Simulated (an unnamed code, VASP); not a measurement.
Hf5C3: VASP beside the unnamed code

INCAR

```
SYSTEM = Hf5C3
  PREC = Accurate
  ENCUT = 600
  EDIFF = 1E-6
  ISMEAR = 0
  SIGMA = 0.2
  LREAL = .False.
  LASPH = .True.
  NELM = 80
  ALGO = Normal
  ISIF = 3
  LWAVE = .False.
  LCHARG = .False.
  GGA = PE
  IBRION = 2
  NSW = 36
  EDIFFG = -0.08
```

KPOINTS

```
regular mesh
0
Gamma
  3 3 3
  0 0 0
```

The input POSCAR:

```
Hf5C3
1.0
    5.3011121700      0.0000000000      0.0000000000
    0.0000000000      5.3011121700      0.0000000000
    0.0000000000      0.0000000000      5.3011121700
Hf C
5 3
Direct
    0.5000000000      0.0000000000      0.0000000000
    0.0000000000      0.5000000000      0.0000000000
    0.0000000000      0.0000000000      0.5000000000
    0.0000000000      0.0000000000      0.0000000000
    0.5000000000      0.5000000000      0.5000000000
    0.0000000000      0.5000000000      0.5000000000
    0.5000000000      0.0000000000      0.5000000000
    0.5000000000      0.5000000000      0.0000000000
```

Input for the unnamed code:

```yaml
crystal:
  lattice:
    - [5.30111217, 0.0, 0.0]
    - [0.0, 5.30111217, 0.0]
    - [0.0, 0.0, 5.30111217]
  atoms:
    - { symbol: Hf, position: [0.5, 0.0, 0.0] }
    - { symbol: Hf, position: [0.0, 0.5, 0.0] }
    - { symbol: Hf, position: [0.0, 0.0, 0.5] }
    - { symbol: Hf, position: [0.0, 0.0, 0.0] }
    - { symbol: Hf, position: [0.5, 0.5, 0.5] }
    - { symbol: C, position: [0.0, 0.5, 0.5] }
    - { symbol: C, position: [0.5, 0.0, 0.5] }
    - { symbol: C, position: [0.5, 0.5, 0.0] }
basis:
  ecutwfc: 420
kpoints:
  mp_grid: { grid: [3, 3, 3] }
hamiltonian:
  xc: pbe
scf:
  occupations: { method: gaussian, width: 0.2 }
  lower_state_search: "off"
output:
  forces: true
  stress: true
  eigenvalues: true
relax:
  adjacent_minimum: "off"
  f_tol: 0.08
  max_steps: 16
  cell: { stress_tol: 0.8 }
```

Alike in both runs: task relaxation of cell and atoms; functional PBE; k mesh 3 × 3 × 3; occupations gaussian, width 0.2 eV; no spin polarisation.

```csv
,VASP,unnamed code
version,VASP 6.6.1,unnamed code
potentials or method,"VASP PAW PBE potentials, release 64 (Hf_pv, C), cutoff 600 eV","scalar-relativistic, plane waves, PAW"
valence electrons in the cell,62,142
```

VASP gave:

- gap on the k mesh at the Fermi level, each at its own relaxed structure (eV): none
- relaxed volume (Å³/atom): 15.67
- relaxed length of the cell vector where the two differ most in proportion (Å): 5.005

Q: Which values does the unnamed code return?

A: gap on the k mesh at the Fermi level, each at its own relaxed structure (eV): none; relaxed volume (Å³/atom): 15.72; relaxed length of the cell vector where the two differ most in proportion (Å): 5.010.

A gap of «none» marks a metal or a gap that the smearing closes. VASP's potentials hold 62 valence electrons a cell and the unnamed code's 142, so a difference there can come from the potentials and not from the codes.

The k mesh is coarse, so the values compare programs but aren't converged. Neither program's run includes spin-orbit coupling. Noted on VASP's run: the volume moved by over 15 %.

Time and hardware:

|  | VASP | unnamed code |
| --- | --- | --- |
| wall time | not given | 14 s |
| run on | 1 core | 1 thread |
| processor | Intel Xeon 8259CL | Intel Xeon 6975P-C (Granite Rapids) |
| launch command | `mpirun -np 1 vasp_std > vasp.out` | `dft run input.yaml --threads 1 --pin off --max-ram 2560MiB --backend cpu --events-out ev --progress --plain --runs-dir out` |

Each time is that of a single run on a host shared with other jobs, which can slow it. The unnamed code's time covers its whole relaxation, of 4 steps. The unnamed code was a development build.
